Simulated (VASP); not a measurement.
# BiS (C2/m) in VASP: notebook

The runs below take BiS through single point, with r2SCAN.

Program: VASP 6.6.1. These are calculated values, not measurements. Logs are shortened: lines on timing, memory, paths and dates and some standing lists are left out, and cuts for length are marked.

## Step 1: The cell of the first run

It takes space group C2/m (No. 12, monoclinic). Conventional cell: a = 5.806 Å, b = 5.719 Å, c = 11.267 Å, α = 90.00°, β = 98.63°, γ = 90.00°. Within 3.6 Å of Bi (site symmetry m) lie 5 S at 2.76 to 3.13 Å. S (site symmetry m) has 5 Bi at 2.76 to 3.13 Å and 8 S at 3.72 to 4.07 Å within 4.1 Å.

## Step 2: Single point, r2SCAN

Contents of POSCAR:

```
BiS
1.0
    2.9029478236     -2.8595204743      0.0000000000
    2.9029478236      2.8595204743      0.0000000000
   -1.6908106885      0.0000000000     11.1395045959
Bi S
2 2
Direct
    0.8108250000      0.8108250000      0.6572910000
    0.1891750000      0.1891750000      0.3427090000
    0.2663910000      0.2663910000      0.6144050000
    0.7336090000      0.7336090000      0.3855950000
```

Contents of INCAR.step1:

```
SYSTEM = BiS
PREC = Accurate ; ENCUT = 550
ISMEAR = -1 ; SIGMA = 0.05
LREAL = .FALSE. ; LASPH = .TRUE.
NELM = 120 ; NBANDS = 29
GGA = PE ; ALGO = Normal
EDIFF = 1E-5 ; LWAVE = .TRUE.
LCHARG = .FALSE. ; GGA_COMPAT = .FALSE.
```

Contents of INCAR.step2:

```
SYSTEM = BiS
PREC = Accurate ; ENCUT = 550
EDIFF = 1E-6 ; ISMEAR = -1
SIGMA = 0.05 ; LREAL = .FALSE.
LASPH = .TRUE. ; NELM = 120
ALGO = Normal ; ISIF = 2
LWAVE = .FALSE. ; LCHARG = .FALSE.
METAGGA = R2SCAN ; LMIXTAU = .TRUE.
NBANDS = 29 ; ISTART = 1
GGA_COMPAT = .FALSE.
```

Contents of KPOINTS:

```
Automatic mesh
0
G
  7 7 3
  0 0 0
```

Potentials or basis: VASP PAW PBE potentials, release 64 (Bi_d, S).

Launch:

```
> cat potpaw_PBE.64/Bi_d/POTCAR potpaw_PBE.64/S/POTCAR > POTCAR
> cp INCAR.step1 INCAR
> mpirun -np 1 vasp_std > vasp.out
> cp INCAR.step2 INCAR
> mpirun -np 1 vasp_std > vasp.out
```

OUTCAR:

```text
SYSTEM = BiS
   PREC = Accurate
   ENCUT = 550
   EDIFF = 1E-6
   ISMEAR = -1
   LREAL = .FALSE.
   LASPH = .TRUE.
   NELM = 120
   ISIF = 2
   METAGGA = R2SCAN
   ISTART = 1

 ion  position               nearest neighbor table
   1  0.811  0.811  0.657-   3 2.76   3 2.91   3 2.91   4 3.03   3 3.13
   2  0.189  0.189  0.343-   4 2.76   4 2.91   4 2.91   3 3.03   4 3.13
   3  0.266  0.266  0.614-   1 2.76   1 2.91   1 2.91   2 3.03   1 3.13
   4  0.734  0.734  0.386-   2 2.76   2 2.91   2 2.91   1 3.03   2 3.13

  LATTYP: Found a base centered monoclinic cell.
 ALAT       =     5.8058956472
 B/A-ratio  =     0.9850402584
 C/A-ratio  =     1.9406297524
 COS(beta)  =    -0.1500662650

  Lattice vectors:

 A1 = (   2.9029478236,  -2.8595204743,   0.0000000000)
 A2 = (   2.9029478236,   2.8595204743,   0.0000000000)
 A3 = (  -1.6908106885,   0.0000000000,  11.1395045959)

Analysis of symmetry for initial positions (statically):
=====================================================================
 Subroutine PRICEL returns:
 Original cell was already a primitive cell.

 Routine SETGRP: Setting up the symmetry group for a
 base centered monoclinic supercell.

 Subroutine GETGRP returns: Found  4 space group operations
 (whereof  4 operations were pure point group operations)
 out of a pool of  4 trial point group operations.

The static configuration has the point symmetry C_2h.

Analysis of symmetry for dynamics (positions and initial velocities):
=====================================================================
 Subroutine PRICEL returns:
 Original cell was already a primitive cell.

 Routine SETGRP: Setting up the symmetry group for a
 base centered monoclinic supercell.

 Subroutine GETGRP returns: Found  4 space group operations
 (whereof  4 operations were pure point group operations)
 out of a pool of  4 trial point group operations.

The dynamic configuration has the point symmetry C_2h.

 Subroutine INISYM returns: Found  4 space group operations
 (whereof  4 operations are pure point group operations),
 and found     1 'primitive' translations

----------------------------------------------------------------------------------------

                                     Primitive cell

  volume of cell :     184.9389

[... 88 lines left out ...]
   LSORBIT =      F    spin-orbit coupling
   LASPH  =      T    aspherical Exc in radial PAW
   ENCUT  =  550.0 eV  40.42 Ry    6.36 a.u.   7.79  7.79 21.55*2*pi/ulx,y,z
   NELM   =    120;   NELMIN=  2; NELMDL=  0     # of ELM steps
   EDIFF  = 0.1E-05   stopping-criterion for ELM
   LREAL  =      F    real-space projection
   EDIFFG = 0.1E-04   stopping-criterion for IOM
   NSW    =      0    number of steps for IOM
   IBRION =     -1    ionic relax: 0-MD 1-quasi-New 2-CG
   NFREE  =      0    steps in history (QN), initial steepest desc. (CG)
   ISIF   =      2    stress and relaxation
   ISYM   =      2    0-nonsym 1-usesym 2-fastsym
   POTIM  = 0.5000    time-step for ionic-motion
   TEBEG  =    0.0;   TEEND  =   0.0 temperature during run
   PSTRESS=    0.0 pullay stress
   NELECT =      42.0000    total number of electrons
   NUPDOWN=      -1.0000    fix difference up-down
   EMIN   =  10.00;   EMAX   =-10.00  energy-range for DOS
   EFERMI =   0.00;   METHOD = LEGACY
   ISMEAR =    -1;   SIGMA  =   0.05  broadening in eV -4-tet -1-fermi 0-gaus
   EFERMI_NEDOS =   21; number of points for ismear=-14 and -15
   IALGO  =     38    algorithm
   IMIX   =      4    mixing-type and parameters
     AMIX     =   0.40;   BMIX     =  1.00
     AMIX_MAG =   1.60;   BMIX_MAG =  1.00
  volume/ion in A,a.u.               =      46.23       312.01
  Fermi-wavevector in a.u.,A,eV,Ry     =   0.998808  1.887473 13.573397  0.997617
  Thomas-Fermi vector in A             =   2.131056
   LORBIT       =      0    0 simple, 1 ext, 2 COOP (PROOUT), +10 PAW based schemes
   METAGGA = R2SCAN    functional components
   LHFCALC =     F    Hartree Fock is set to
   AEXX    =    0.0000 exact exchange contribution
   IVDW    =     0    specifies the selected vdW correction
   LEPSILON=     F    determine dielectric tensor
   LRPA    =     F    only Hartree local field effects (RPA)
 non-spin polarized calculation
  energy-cutoff  :      550.00
  volume of cell :      184.94
 maximum number of plane-waves:      5430
   NGX = 15   NGY = 15   NGZ = 43

 number of electron      42.0000005 magnetization

 Free energy of the ion-electron system (eV)
  ---------------------------------------------------
  ext. energy  EPLUGINS =         0.00000000
  ---------------------------------------------------
  free energy    TOTEN  =      -132.86907616 eV

  energy without entropy =     -132.85313070  energy(sigma->0) =     -132.86110343

 E-fermi :   2.2956     XC(G=0):  -6.9668

 val. band max:        2.2797344860   @ k =   0.4286   0.0000  -0.0000
 cond. band min:       2.3613607657   @ k =   0.2857   0.0000  -0.0000
 fundamental gap:      0.0816262797
 Fermi energy:         2.2955968722

 k-point     1 :       0.0000    0.0000    0.0000
  band No.  band energies     occupation
      1     -22.3236      2.00000
      2     -22.3220      2.00000
      3     -22.2991      2.00000
      4     -22.2968      2.00000
      5     -22.1807      2.00000
      6     -22.1767      2.00000
[... 757 lines left out ...]
     28       7.3032      0.00000
     29       7.5967      0.00000

 [... further k-points ...]

------------------------ aborting loop because EDIFF is reached ----------------------------------------

  FORCE on cell =-STRESS in cart. coord.  units (eV):
  Direction    XX          YY          ZZ          XY          YZ          ZX
  --------------------------------------------------------------------------------------
  -------------------------------------------------------------------------------------
  Total       -3.8805204     -3.1825287     -1.0957717      0.0000000      0.0000000      0.2725400
  in kB      -33.6180282    -27.5711318     -9.4929754      0.0000000      0.0000000      2.3610898
  external PRESSURE =     -23.5607118 kB  Pullay stress =       0.0000000 kB

 VOLUME and BASIS-vectors are now :
 -----------------------------------------------------------------------------
  energy-cutoff  :      550.00
  volume of cell :      184.94
      direct lattice vectors                 reciprocal lattice vectors
     2.902947824 -2.859520474  0.000000000     0.172238714 -0.174854492  0.026143268
     2.902947824  2.859520474  0.000000000     0.172238714  0.174854492  0.026143268
    -1.690810689  0.000000000 11.139504596     0.000000000  0.000000000  0.089770599

 POSITION                                       TOTAL-FORCE (eV/Angst)
 -----------------------------------------------------------------------------------
      3.59621      0.00000      7.32190         0.306488      0.000000     -0.317813
      0.51887      0.00000      3.81761        -0.306488      0.000000      0.317813
      0.50780      0.00000      6.84417        -0.312852      0.000000      0.039691
      3.60729      0.00000      4.29534         0.312852      0.000000     -0.039691
 -----------------------------------------------------------------------------------
    total drift:                                0.000000      0.000000     -0.000000

  FREE ENERGIE OF THE ION-ELECTRON SYSTEM (eV)
  ---------------------------------------------------
  free  energy   TOTEN  =      -132.8690761618 eV

  energy  without entropy=     -132.8531306979  energy(sigma->0) =     -132.86110343
```

OUTCAR.step1:

```text
SYSTEM = BiS
   PREC = Accurate
   ENCUT = 550
   ISMEAR = -1
   LREAL = .FALSE.
   LASPH = .TRUE.
   NELM = 120
[... 997 lines left out ...]
      0.51887      0.00000      3.81761        -0.168031      0.000000      0.261167
      0.50780      0.00000      6.84417        -0.162713      0.000000     -0.048769
      3.60729      0.00000      4.29534         0.162713      0.000000      0.048769
 -----------------------------------------------------------------------------------
    total drift:                                0.000000      0.000000     -0.000000

  FREE ENERGIE OF THE ION-ELECTRON SYSTEM (eV)
  ---------------------------------------------------
  free  energy   TOTEN  =       -15.9719382651 eV

  energy  without entropy=      -15.9515675154  energy(sigma->0) =      -15.96175289
```

Wall time 27 min (1 thread of Oxide Virtual Turin-like, shared host); peak memory 0.43 GiB.

Results:

| Quantity | Value |
| --- | --- |
| Free energy | -132.8691 eV |
| Pressure | -2.4 GPa |
| Largest force | 0.442 eV/Å |
| Band gap on the k mesh | zero (bands 21 and 22 overlap by 0.37 eV) |

Forces on the atoms (eV/Å):
```
Bi   0.306  0.000 -0.318
Bi  -0.306  0.000  0.318
S   -0.313  0.000  0.040
S    0.313  0.000 -0.040
```

Levels at points of the mesh, in eV from the Fermi level:
```tsv
k point	band 19	band 20	band 21	band 22	band 23	band 24
(0.00, 0.00, 0.00)	-3.90	-2.19	-1.20	1.21	2.43	2.95
```

Caveat: the PAW data sets were made with another functional, which shifts forces and pressure a little; spin-orbit coupling is left out, which moves the levels of the heavy elements.

## Step 3: Single point, r2SCAN (41.87 Å³/atom)

This run uses another cell than the first one.

Contents of POSCAR:

```
BiS
1.0
    2.8086288506     -2.7666124887      0.0000000000
    2.8086288506      2.7666124887      0.0000000000
   -1.6358749688      0.0000000000     10.7775736563
Bi S
2 2
Direct
    0.8108250000      0.8108250000      0.6572910000
    0.1891750000      0.1891750000      0.3427090000
    0.2663910000      0.2663910000      0.6144050000
    0.7336090000      0.7336090000      0.3855950000
```

Contents of INCAR.step1:

```
SYSTEM = BiS
ALGO = Normal
EDIFF = 1E-5
ENCUT = 550
GGA = PE
GGA_COMPAT = .FALSE.
ISMEAR = -1
LASPH = .TRUE.
LCHARG = .FALSE.
LREAL = .FALSE.
LWAVE = .TRUE.
NBANDS = 29
NELM = 120
PREC = Accurate
SIGMA = 0.05
```

Contents of INCAR.step2:

```
SYSTEM = BiS
ALGO = Normal
EDIFF = 1E-6
ENCUT = 550
GGA_COMPAT = .FALSE.
ISIF = 2
ISMEAR = -1
ISTART = 1
LASPH = .TRUE.
LCHARG = .FALSE.
LMIXTAU = .TRUE.
LREAL = .FALSE.
LWAVE = .FALSE.
METAGGA = R2SCAN
NBANDS = 29
NELM = 120
PREC = Accurate
SIGMA = 0.05
```

Contents of KPOINTS:

```
k-points
0
G
  7 7 3
  0 0 0
```

Potentials or basis: VASP PAW PBE potentials, release 64 (Bi_d, S).

Launch:

```
> cat potpaw_PBE.64/Bi_d/POTCAR potpaw_PBE.64/S/POTCAR > POTCAR
> cp INCAR.step1 INCAR
> mpirun -np 1 vasp_std > vasp.out
> cp INCAR.step2 INCAR
> mpirun -np 1 vasp_std > vasp.out
```

Run time: 20 min. Hardware: 1 thread of Oxide Virtual Turin-like, shared host; peak memory 0.38 GiB.

Results (log left out):

```
Free energy            : -132.9524 eV
Pressure               : 1.1 GPa
Largest force          : 0.305 eV/Å
Band gap on the k mesh : zero (bands 21 and 22 overlap by 0.42 eV)
```

Forces on the atoms (eV/Å):
```
Bi   0.045  0.000  0.302
Bi  -0.045  0.000 -0.302
S   -0.039  0.000  0.157
S    0.039  0.000 -0.157
```

Stress tensor (GPa, compression positive):
```
0.54 0.00 0.06
0.00 1.40 0.00
0.06 0.00 1.26
```

Levels at points of the mesh, in eV from the Fermi level:
| k point | band 18 | band 19 | band 20 | band 21 | band 22 | band 23 | band 24 | band 25 |
| --- | --- | --- | --- | --- | --- | --- | --- | --- |
| (0.00, 0.00, 0.00) | -4.42 | -4.33 | -2.39 | -1.42 | 1.20 | 2.34 | 3.30 | 3.51 |

Caveat: the PAW data sets were made with another functional, which shifts forces and pressure a little; spin-orbit coupling is left out, which moves the levels of the heavy elements.

[end of part 1 of 2]

The gap in the log of VASP goes by the Fermi energy; the results here count the filled bands.